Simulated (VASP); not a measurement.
# AlCo (P4/mmm) in VASP: notebook

AlCo is run at these levels: PBEsol; tasks: single point.

Program: VASP 6.6.1. These are calculated values, not measurements. Logs are shortened: lines on timing, memory, paths and dates and some standing lists are left out, and cuts for length are marked.

## 1. The cell of the first run

It takes space group P4/mmm (No. 123, tetragonal). The conventional cell has a = 2.819 Å, b = 2.819 Å, c = 2.735 Å, α = 90.00°, β = 90.00°, γ = 90.00°. Within 3.2 Å of Al (site symmetry 4/mmm) lie 8 Co at 2.42 Å and 6 Al at 2.73 to 2.82 Å. Co (site symmetry 4/mmm) has 8 Al at 2.42 Å and 6 Co at 2.73 to 2.82 Å within 3.2 Å.

## 2. Single point, PBEsol (strain +0.000 along x and y, -0.030 along z)

File INCAR:

```
SYSTEM = AlCo
ALGO = Fast
EDIFF = 1E-7
ENCUT = 520
GGA = PS
ISIF = 2
ISMEAR = 0
LASPH = .True.
LCHARG = .True.
LELF = .True.
LREAL = .False.
LVHAR = .True.
LWAVE = .False.
NBANDS = 13
NELM = 100
PREC = Accurate
SIGMA = 0.15
```

File KPOINTS:

```
k-points
0
Gamma
  16 16 16
  0 0 0
```

File POSCAR:

```
AlCo
1.0
    2.8194032100      0.0000000000      0.0000000000
    0.0000000000      2.8194032100      0.0000000000
    0.0000000000      0.0000000000      2.7348211137
Al Co
1 1
Direct
    0.0000000000      0.0000000000      0.0000000000
    0.5000000000      0.5000000000      0.5000000000
```

Potentials or basis: VASP PAW PBE potentials, release 64 (Al, Co).

Started as:

```console
$ cat potpaw_PBE.64/Al/POTCAR potpaw_PBE.64/Co/POTCAR > POTCAR
$ mpirun -np 1 vasp_std > vasp.out
```

OUTCAR:

```text
SYSTEM = AlCo
   EDIFF = 1E-7
   ENCUT = 520
   GGA = PS
   ISIF = 2
   ISMEAR = 0
   LASPH = .True.
   LREAL = .False.
   NELM = 100
   PREC = Accurate

 ion  position               nearest neighbor table
   1  0.000  0.000  0.000-   2 2.42   2 2.42   2 2.42   2 2.42   2 2.42   2 2.42   2 2.42   2 2.42

   2  0.500  0.500  0.500-   1 2.42   1 2.42   1 2.42   1 2.42   1 2.42   1 2.42   1 2.42   1 2.42

  LATTYP: Found a simple tetragonal cell.
 ALAT       =     2.8194032100
 C/A-ratio  =     0.9700000000

  Lattice vectors:

 A1 = (   2.8194032100,   0.0000000000,   0.0000000000)
 A2 = (   0.0000000000,   2.8194032100,   0.0000000000)
 A3 = (   0.0000000000,   0.0000000000,   2.7348211137)

Analysis of symmetry for initial positions (statically):
=====================================================================
 Subroutine PRICEL returns:
 Original cell was already a primitive cell.

 Routine SETGRP: Setting up the symmetry group for a
 simple tetragonal supercell.

 Subroutine GETGRP returns: Found 16 space group operations
 (whereof 16 operations were pure point group operations)
 out of a pool of 16 trial point group operations.

The static configuration has the point symmetry D_4h.

Analysis of symmetry for dynamics (positions and initial velocities):
=====================================================================
 Subroutine PRICEL returns:
 Original cell was already a primitive cell.

 Routine SETGRP: Setting up the symmetry group for a
 simple tetragonal supercell.

 Subroutine GETGRP returns: Found 16 space group operations
 (whereof 16 operations were pure point group operations)
 out of a pool of 16 trial point group operations.

The dynamic configuration has the point symmetry D_4h.

 Subroutine INISYM returns: Found 16 space group operations
 (whereof 16 operations are pure point group operations),
 and found     1 'primitive' translations

----------------------------------------------------------------------------------------

                                     Primitive cell

  volume of cell :      21.7392

  direct lattice vectors                    reciprocal lattice vectors
     2.819403210  0.000000000  0.000000000     0.354684990  0.000000000  0.000000000
     0.000000000  2.819403210  0.000000000     0.000000000  0.354684990  0.000000000
     0.000000000  0.000000000  2.734821114     0.000000000  0.000000000  0.365654629

  length of vectors
     2.819403210  2.819403210  2.734821114     0.354684990  0.354684990  0.365654629

  position of ions in fractional coordinates (direct lattice)
     0.000000000  0.000000000  0.000000000
     0.500000000  0.500000000  0.500000000
[... 85 lines left out ...]
   POTIM  = 0.5000    time-step for ionic-motion
   TEBEG  =    0.0;   TEEND  =   0.0 temperature during run
   PSTRESS=    0.0 pullay stress
   NELECT =      12.0000    total number of electrons
   NUPDOWN=      -1.0000    fix difference up-down
   EMIN   =  10.00;   EMAX   =-10.00  energy-range for DOS
   EFERMI =   0.00;   METHOD = LEGACY
   ISMEAR =     0;   SIGMA  =   0.15  broadening in eV -4-tet -1-fermi 0-gaus
   EFERMI_NEDOS =   21; number of points for ismear=-14 and -15
   IALGO  =     68    algorithm
   IMIX   =      4    mixing-type and parameters
     AMIX     =   0.40;   BMIX     =  1.00
     AMIX_MAG =   1.60;   BMIX_MAG =  1.00
  volume/ion in A,a.u.               =      10.87        73.35
  Fermi-wavevector in a.u.,A,eV,Ry     =   1.342932  2.537774 24.537663  1.803467
  Thomas-Fermi vector in A             =   2.471047
   LORBIT       =      0    0 simple, 1 ext, 2 COOP (PROOUT), +10 PAW based schemes
   GGA     = PS    functional components
   LHFCALC =     F    Hartree Fock is set to
   AEXX    =    0.0000 exact exchange contribution
   IVDW    =     0    specifies the selected vdW correction
   LEPSILON=     F    determine dielectric tensor
   LRPA    =     F    only Hartree local field effects (RPA)
 non-spin polarized calculation
 RMM-DIIS sequential band-by-band and
 Gauss-broadening in eV      SIGMA  =   0.15
  energy-cutoff  :      520.00
  volume of cell :       21.74
 maximum number of plane-waves:       610
 NGX is ok and might be reduce to    24
   NGX = 11   NGY = 11   NGZ = 11

 number of electron      12.0000002 magnetization

 Free energy of the ion-electron system (eV)
  ---------------------------------------------------
  ext. energy  EPLUGINS =         0.00000000
  ---------------------------------------------------
  free energy    TOTEN  =       -13.06002284 eV

  energy without entropy =      -13.05038618  energy(sigma->0) =      -13.05520451

 E-fermi :  11.2831     XC(G=0): -12.6957

 val. band max:       11.2764769926   @ k =   0.5000   0.3125   0.0000
 cond. band min:      11.2931573814   @ k =   0.5000   0.3125   0.3125
 fundamental gap:      0.0166803888
 Fermi energy:        11.2830786062

 k-point     1 :       0.0000    0.0000    0.0000
  band No.  band energies     occupation
      1      -0.1912      2.00000
      2       8.0024      2.00000
      3       8.0639      2.00000
      4      10.3322      2.00000
      5      10.4674      2.00000
      6      10.4674      2.00000
      7      17.2130      0.00000
      8      17.2130      0.00000
      9      18.3892      0.00000
     10      20.2169      0.00000
     11      20.3975      0.00000
     12      27.7395      0.00000
     13      33.2212      0.00000
[... 354 lines left out ...]
  band No.  band energies     occupation
      1       4.3640      2.00000
      2       4.6182      2.00000
      3       8.7280      2.00000
      4       9.2610      2.00000
      5       9.6490      2.00000
      6      10.4549      2.00000
      7      11.3998      0.27109
      8      18.7209      0.00000
      9      19.9016      0.00000
     10      23.4341      0.00000
     11      23.6434      0.00000
     12      24.2946      0.00000
     13      28.4739      0.00000

 [... further k-points ...]
[... 5 lines left out ...]
  --------------------------------------------------------------------------------------
  -------------------------------------------------------------------------------------
  Total        0.6800114      0.6800114      1.6048628      0.0000000      0.0000000      0.0000000
  in kB       50.1168136     50.1168136    118.2783338      0.0000000      0.0000000      0.0000000
  external PRESSURE =      72.8373203 kB  Pullay stress =       0.0000000 kB

 VOLUME and BASIS-vectors are now :
 -----------------------------------------------------------------------------
  energy-cutoff  :      520.00
  volume of cell :       21.74
      direct lattice vectors                 reciprocal lattice vectors
     2.819403210  0.000000000  0.000000000     0.354684990  0.000000000  0.000000000
     0.000000000  2.819403210  0.000000000     0.000000000  0.354684990  0.000000000
     0.000000000  0.000000000  2.734821114     0.000000000  0.000000000  0.365654629

 POSITION                                       TOTAL-FORCE (eV/Angst)
 -----------------------------------------------------------------------------------
      0.00000      0.00000      0.00000         0.000000      0.000000      0.000000
      1.40970      1.40970      1.36741         0.000000      0.000000      0.000000
 -----------------------------------------------------------------------------------
    total drift:                                0.000000     -0.000000     -0.000000

  FREE ENERGIE OF THE ION-ELECTRON SYSTEM (eV)
  ---------------------------------------------------
  free  energy   TOTEN  =       -13.0600228437 eV

  energy  without entropy=      -13.0503861772  energy(sigma->0) =      -13.05520451
```

OSZICAR:

```text
N       E                     dE             d eps       ncg     rms          rms(c)
DAV:   1     0.361643238729E+02    0.36164E+02   -0.52520E+03 10671   0.985E+02
DAV:   2    -0.133436738384E+02   -0.49508E+02   -0.45161E+02 11060   0.176E+02
DAV:   3    -0.149685132856E+02   -0.16248E+01   -0.16140E+01 12759   0.366E+01
DAV:   4    -0.149926632978E+02   -0.24150E-01   -0.24144E-01 12453   0.407E+00
DAV:   5    -0.149934615203E+02   -0.79822E-03   -0.79820E-03 13084   0.795E-01    0.138E+01
RMM:   6    -0.175270911561E+02   -0.25336E+01   -0.16826E+01 12543   0.531E+01    0.180E+01
RMM:   7    -0.131015668901E+02    0.44255E+01   -0.49240E+00 11352   0.276E+01    0.281E+00
RMM:   8    -0.130733410892E+02    0.28226E-01   -0.32497E-02 11856   0.147E+00    0.114E+00
RMM:   9    -0.130793731059E+02   -0.60320E-02   -0.45920E-02 12803   0.195E+00    0.124E+00
RMM:  10    -0.130599471641E+02    0.19426E-01   -0.18981E-02 12425   0.185E+00    0.153E-01
RMM:  11    -0.130601616885E+02   -0.21452E-03   -0.12927E-03 14096   0.242E-01    0.144E-01
RMM:  12    -0.130600175647E+02    0.14412E-03   -0.33744E-04 14809   0.164E-01    0.306E-02
RMM:  13    -0.130600279488E+02   -0.10384E-04   -0.93492E-05 13944   0.633E-02    0.410E-02
RMM:  14    -0.130600224332E+02    0.55156E-05   -0.17883E-05 14987   0.378E-02    0.101E-02
RMM:  15    -0.130600236303E+02   -0.11971E-05   -0.69473E-06 15851   0.158E-02    0.127E-02
RMM:  16    -0.130600232084E+02    0.42188E-06   -0.55701E-07 12960   0.545E-03    0.733E-03
RMM:  17    -0.130600228368E+02    0.37153E-06   -0.39287E-07 12285   0.594E-03    0.553E-04
RMM:  18    -0.130600228437E+02   -0.68291E-08   -0.87094E-08  6936   0.235E-03
   1 F= -.13060023E+02 E0= -.13055205E+02  d E =-.963667E-02
```

Wall time 2.4 min (1 thread of Intel Xeon 8259CL, shared host); peak memory 0.24 GiB.

What came out:

```
Free energy            : -13.0600 eV
Pressure               : 7.3 GPa
Band gap on the k mesh : zero (bands 6 and 7 overlap by 2.67 eV)
```

Stress tensor (GPa, compression positive):
```
 5.01  0.00  0.00
 0.00  5.01  0.00
 0.00  0.00 11.83
```

Levels at points of the mesh, in eV from the Fermi level:
```
           k point  band 4  band 5  band 6  band 7  band 8  band 9
(0.00, 0.00, 0.00)   -0.95   -0.82   -0.82    5.93    5.93    7.11
(0.50, 0.00, 0.00)   -1.91   -1.66   -0.70    0.13    8.50   10.59
(0.50, 0.50, 0.00)   -2.92   -1.48   -1.48   -0.32    2.42    3.70
(0.00, 0.00, 0.50)   -1.88   -1.88   -0.80    0.43    8.53   10.68
(0.50, 0.00, 0.50)   -2.60   -1.68   -1.65   -0.21    2.74    4.01
(0.50, 0.50, 0.50)   -0.26   -0.14    2.36    2.36    2.49    4.77
```

Caveat: the cell differs from its parent crystal (strain +0.000 along x and y, -0.030 along z); the cell stands under pressure; the PAW data sets were made with another functional, which shifts forces and pressure a little; the run has no spin polarisation.

## 3. Single point, PBEsol (strain -0.015 along x and y, +0.000 along z)

File INCAR:

```
ALGO = Normal ; EDIFF = 1E-6
ENCUT = 520 ; GGA = PS
ISIF = 2 ; ISMEAR = 0
LASPH = T ; LCHARG = T
LELF = T ; LREAL = F
LVHAR = T ; LWAVE = F
NBANDS = 13 ; NELM = 80
PREC = Accurate ; SIGMA = 0.15
```

File KPOINTS:

```
k-points
0
Gamma
  16 16 16
```

File POSCAR:

```
AlCo
1.0
    2.7771121618      0.0000000000      0.0000000000
    0.0000000000      2.7771121618      0.0000000000
    0.0000000000      0.0000000000      2.8194032100
Al Co
1 1
Direct
    0.0000000000      0.0000000000      0.0000000000
    0.5000000000      0.5000000000      0.5000000000
```

Potentials or basis: VASP PAW PBE potentials, release 64 (Al, Co).

Started as:

```console
$ cat potpaw_PBE.64/Al/POTCAR potpaw_PBE.64/Co/POTCAR > POTCAR
$ mpirun -np 1 vasp_std > vasp.out
```

OUTCAR:

```text
EDIFF = 1E-6
   ENCUT = 520
   GGA = PS
   ISIF = 2
   ISMEAR = 0
   LASPH = T
   LREAL = F
   NELM = 80
   PREC = Accurate

 ion  position               nearest neighbor table
   1  0.000  0.000  0.000-   2 2.42   2 2.42   2 2.42   2 2.42   2 2.42   2 2.42   2 2.42   2 2.42

   2  0.500  0.500  0.500-   1 2.42   1 2.42   1 2.42   1 2.42   1 2.42   1 2.42   1 2.42   1 2.42

  LATTYP: Found a simple tetragonal cell.
 ALAT       =     2.7771121618
 C/A-ratio  =     1.0152284264

  Lattice vectors:

 A1 = (   2.7771121618,   0.0000000000,   0.0000000000)
[... 563 lines left out ...]
      9      20.3621      0.00000
     10      22.4323      0.00000
     11      23.5133      0.00000
     12      23.6256      0.00000
     13      28.0604      0.00000

 [... further k-points ...]
[... 5 lines left out ...]
  --------------------------------------------------------------------------------------
  -------------------------------------------------------------------------------------
  Total        1.0981561      1.0981561      0.7329080      0.0000000     -0.0000000      0.0000000
  in kB       80.9152989     80.9152989     54.0027690      0.0000000     -0.0000000      0.0000000
  external PRESSURE =      71.9444556 kB  Pullay stress =       0.0000000 kB

 VOLUME and BASIS-vectors are now :
 -----------------------------------------------------------------------------
  energy-cutoff  :      520.00
  volume of cell :       21.74
      direct lattice vectors                 reciprocal lattice vectors
     2.777112162  0.000000000  0.000000000     0.360086285  0.000000000  0.000000000
     0.000000000  2.777112162  0.000000000     0.000000000  0.360086285  0.000000000
     0.000000000  0.000000000  2.819403210     0.000000000  0.000000000  0.354684990

 POSITION                                       TOTAL-FORCE (eV/Angst)
 -----------------------------------------------------------------------------------
      0.00000      0.00000      0.00000         0.000000      0.000000      0.000000
      1.38856      1.38856      1.40970         0.000000      0.000000      0.000000
 -----------------------------------------------------------------------------------
    total drift:                                0.000000     -0.000000     -0.000000

  FREE ENERGIE OF THE ION-ELECTRON SYSTEM (eV)
  ---------------------------------------------------
  free  energy   TOTEN  =       -13.0673839674 eV

  energy  without entropy=      -13.0584192230  energy(sigma->0) =      -13.06290160
```

Run time: 98 s. Hardware: 1 thread of Intel Xeon 8259CL, shared host; peak memory 0.24 GiB.

What came out:

- Free energy: -13.0674 eV
- Pressure: 7.2 GPa
- Band gap on the k mesh: zero (bands 6 and 7 overlap by 2.62 eV)

Levels at points of the mesh, in eV from the Fermi level:
```
           k point  band 3  band 4  band 5  band 6  band 7  band 8  band 9  band 10
(0.00, 0.00, 0.00)   -3.25   -0.90   -0.90   -0.84    5.92    6.50    6.50     8.97
(0.50, 0.00, 0.00)   -2.60   -1.91   -1.79   -0.77    0.26    8.50   10.62    11.15
(0.50, 0.50, 0.00)   -2.71   -2.71   -1.67   -1.67   -0.22    2.71    4.00    13.25
(0.00, 0.00, 0.50)   -2.63   -1.79   -1.79   -0.72    0.12    8.51   11.10    11.10
(0.50, 0.00, 0.50)   -2.87   -2.77   -1.59   -1.58   -0.28    2.56    3.85    13.65
(0.50, 0.50, 0.50)   -4.21   -0.25   -0.18    2.34    2.40    2.40    4.76     5.67
```

Caveat: the cell differs from its parent crystal (strain -0.015 along x and y, +0.000 along z); the cell stands under pressure; the PAW data sets were made with another functional, which shifts forces and pressure a little; the run has no spin polarisation. Spin polarisation is off, so any magnetic state and its effect on volume and gap are missing.
